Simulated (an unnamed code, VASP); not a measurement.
# One calculation of SnTe3, two programs

```
CELL_PARAMETERS angstrom
7.43854 0.00000 0.00000
-3.71927 6.44196 0.00000
0.00000 0.00000 5.25200
ATOMIC_POSITIONS crystal
Sn 0.33333 0.66667 0.75000
Sn 0.66667 0.33333 0.25000
Te 0.14216 0.28431 0.25000
Te 0.71569 0.85784 0.25000
Te 0.14216 0.85784 0.25000
Te 0.85784 0.71569 0.75000
Te 0.28431 0.14216 0.75000
Te 0.85784 0.14216 0.75000
```

Change from the starting cell: species swapped into the SmGa3 type (P6_3/mmc, No. 194).

Alike in both runs: task relaxation of cell and atoms; functional PBE; k mesh 3 × 3 × 3; occupations gaussian, width 0.2 eV; no spin polarisation.

|  | VASP | unnamed code |
| --- | --- | --- |
| version | VASP 6.6.1 | unnamed code |
| potentials or method | VASP PAW PBE potentials, release 64 (Sn_d, Te) | scalar-relativistic, plane waves, PAW |
| plane-wave cutoff (eV) | 600 | 420 |
| valence electrons in the cell | 64 | 124 |

```tsv
	VASP	unnamed code	unnamed code less VASP
gap on the k mesh at the Fermi level, each at its own relaxed structure (eV)	none	none	-
relaxed volume (Å³/atom)	29.09	31.33	+2.238
relaxed length of the cell vector where the two differ most in proportion (Å)	5.126	4.344	-0.7824
```

A gap of «none» marks a metal or a gap that the smearing closes. One of these differences is far larger than is usual between the two programs; its cause wasn't traced. VASP's potentials hold 64 valence electrons a cell and the unnamed code's 124, so a difference there can come from the potentials and not from the codes.

The k mesh is coarse, so the values compare programs but aren't converged. Spin-orbit coupling is off throughout.

How long it took:

- unnamed code: 71 s of wall time on 1 thread of an Intel Xeon 6975P-C (Granite Rapids), started by `dft run input.yaml --threads 1 --pin off --max-ram 2560MiB --backend cpu --events-out ev --progress --plain --runs-dir out`.

Each run was timed once on a shared host, so it is rough. The unnamed code's time covers its whole relaxation, of 11 steps. The unnamed code was a development build.
